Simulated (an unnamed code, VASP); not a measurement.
# ZnInGaO4: VASP beside the unnamed code

INCAR

```
SYSTEM = ZnInGaO4
  PREC = Accurate
  ENCUT = 520
  EDIFF = 1E-6
  ISMEAR = 0
  SIGMA = 0.05
  LREAL = .FALSE.
  LASPH = .TRUE.
  NELM = 100
  ALGO = Normal
  ISIF = 2
  LWAVE = .FALSE.
  LCHARG = .FALSE.
  GGA = PE
  NBANDS = 40
```

File KPOINTS:

```
Automatic mesh
0
G
  12 12 12
  0 0 0
```

File POSCAR:

```
ZnInGaO4
1.0
    1.6803268679      0.9701371695      8.7134054620
   -1.6803268679      0.9701371695      8.7134054620
    0.0000000000     -1.9402743390      8.7134054620
Zn In Ga O
1 1 1 4
Direct
    0.2183820000      0.2183820000      0.2183820000
    0.0046807615      0.0046807615      0.0046807615
    0.7870340000      0.7870340000      0.7870340000
    0.2951430000      0.2951430000      0.2951430000
    0.7113580000      0.7113580000      0.7113580000
    0.1217170000      0.1217170000      0.1217170000
    0.8635990000      0.8635990000      0.8635990000
```

Input for the unnamed code:

```yaml
crystal:
  lattice:
    - [1.6803268679, 0.9701371695, 8.713405462]
    - [-1.6803268679, 0.9701371695, 8.713405462]
    - [0.0, -1.940274339, 8.713405462]
  atoms:
    - { symbol: Zn, position: [0.218382, 0.218382, 0.218382] }
    - { symbol: In, position: [0.0046807615, 0.0046807615, 0.0046807615] }
    - { symbol: Ga, position: [0.787034, 0.787034, 0.787034] }
    - { symbol: O, position: [0.295143, 0.295143, 0.295143] }
    - { symbol: O, position: [0.711358, 0.711358, 0.711358] }
    - { symbol: O, position: [0.121717, 0.121717, 0.121717] }
    - { symbol: O, position: [0.863599, 0.863599, 0.863599] }
basis:
  ecutwfc: 420
kpoints:
  mp_grid: { grid: [12, 12, 12] }
hamiltonian:
  xc: pbe
scf:
  occupations: { method: gaussian, width: 0.05 }
output:
  forces: true
  stress: true
  eigenvalues: true
```

Alike in both runs: task single point; functional PBE; k mesh 12 × 12 × 12; occupations gaussian, width 0.05 eV; no spin polarisation.

```csv
,VASP,unnamed code
version,VASP 6.6.1,unnamed code
potentials or method,"VASP PAW PBE potentials, release 64 (Zn, In_d, Ga_d, O)","scalar-relativistic, plane waves, PAW"
plane-wave cutoff (eV),520,420
valence electrons in the cell,62,62
```

The unnamed code gave:

- gap on the k mesh at the Fermi level (eV): 1.03
- least direct gap on the mesh (eV): 1.03
- pressure (GPa): -0.5
- traceless stress, the component that is largest in VASP (GPa): -0.39
- rms of the force components (eV/Å): 0.210

Q: What did VASP give for the same quantities?

A: gap on the k mesh at the Fermi level (eV): 1.01; least direct gap on the mesh (eV): 1.01; pressure (GPa): 0.1; traceless stress, the component that is largest in VASP (GPa): -0.37; rms of the force components (eV/Å): 0.214.

Atom by atom the forces differ by 0.005 eV/Å (rms over components).

Run times:

- unnamed code: 13 s of wall time on 2 threads of an Intel Xeon 6975P-C (Granite Rapids), started by `dft run input.yaml --threads 2 --pin off --max-ram 5120MiB --backend cpu --events-out ev --progress --plain --runs-dir out`.

Each run was timed once on a host shared with other jobs, which can slow it. A time includes anything else that the run computed. The unnamed code was a development build. These times show the scale of the cost.
